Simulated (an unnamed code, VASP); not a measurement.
**In in VASP and in the unnamed code**

The input POSCAR:

```
In
1.0
   -1.6254700000      1.6254700000      2.4737000000
    1.6254700000     -1.6254700000      2.4737000000
    1.6254700000      1.6254700000     -2.4737000000
In
1
Direct
    0.0000000000      0.0000000000      0.0000000000
```

File INCAR.step1:

```
SYSTEM = In
PREC = Accurate
ENCUT = 520
EDIFF = 1E-5
ISMEAR = -1
SIGMA = 0.05
LREAL = .FALSE.
LASPH = .TRUE.
NELM = 100
ALGO = Normal
ISIF = 2
LWAVE = .TRUE.
LCHARG = .FALSE.
GGA = PE
NBANDS = 12
```

The input INCAR.step2:

```
SYSTEM = In
PREC = Accurate
ENCUT = 520
EDIFF = 1E-6
ISMEAR = -1
SIGMA = 0.05
LREAL = .FALSE.
LASPH = .TRUE.
NELM = 100
ALGO = Normal
ISIF = 2
LWAVE = .FALSE.
LCHARG = .FALSE.
GGA = PE
LHFCALC = .TRUE.
AEXX = 0.25
HFSCREEN = 0.3
PRECFOCK = Normal
ISTART = 1
NBANDS = 12
```

File KPOINTS:

```
Automatic mesh
0
G
  6 6 6
  0 0 0
```

input

```
crystal:
  lattice:
    - [-1.62547, 1.62547, 2.4737]
    - [1.62547, -1.62547, 2.4737]
    - [1.62547, 1.62547, -2.4737]
  atoms:
    - { symbol: In, position: [0.0, 0.0, 0.0] }
hamiltonian:
  xc: { exchange: pbe, correlation: pbe, exx: { coeff: 0.25, omega: 0.3 } }
  pseudopotentials: { kind: paw }
kpoints:
  mp_grid: { grid: [6, 6, 6] }
  band_path:
    path:
      - [[0.0, 0.0, 0.0], [0.0, 0.0, 0.5], [-0.2158906645, 0.2158906645, 0.5], [-0.3579453323, 0.3579453323, 0.3579453323], [0.0, 0.0, 0.0], [0.5, 0.5, -0.5], [0.3579453323, 0.6420546677, -0.3579453323], [0.0, 0.5, 0.0], [0.25, 0.25, 0.25], [0.5, 0.5, -0.2158906645], [0.5, 0.5, -0.5]]
      - [[0.0, 0.0, 0.5], [0.25, 0.25, 0.25]]
    npoints: 4
scf:
  occupations: { method: fermi_dirac, width: 0.05 }
  n_extra_bands: 6
output:
  forces: true
  stress: true
  eigenvalues: true
  fatbands: false
  write_density: true
  write_potential: true
  elf: true
  volumetric_format: npy
```

Alike in both runs: functional PBE-based screened hybrid with a share of 0.25 of exact exchange and HFSCREEN = 0.3; k mesh 6 × 6 × 6; occupations fermi-dirac, width 0.05 eV; no spin polarisation.

|  | VASP | unnamed code |
| --- | --- | --- |
| version | VASP 6.6.1 | unnamed code |
| potentials or method | VASP PAW PBE potentials, release 64 (In_d) | unnamed-code PAW |
| plane-wave cutoff (eV) | 520 | 420 |
| valence electrons in the cell | 13 | 13 |
| task | single point | band structure |

VASP gave:

```
gap on the k mesh at the Fermi level (eV)                     : none
pressure (GPa)                                                : 0.1
traceless stress, the component that is largest in VASP (GPa) : -0.89
```

Question: What did the unnamed code give for the same quantities?

Answer: gap on the k mesh at the Fermi level (eV): none; pressure (GPa): 0.3; traceless stress, the component that is largest in VASP (GPa): -0.87.

VASP's potentials were made for PBE, not for PBE-based screened hybrid. A gap of «none» marks a metal or a gap that the smearing closes.

The k mesh is coarse, so the values compare programs but aren't converged.

Time and hardware:

- unnamed code: 43 s of wall time on 1 NVIDIA H100 GPU, with 2 threads of an AMD EPYC 7R13 (Zen 3).

Each time is that of a single run on a host shared with other jobs, which can slow it. A time includes anything else that the run computed. The unnamed code was a development build.
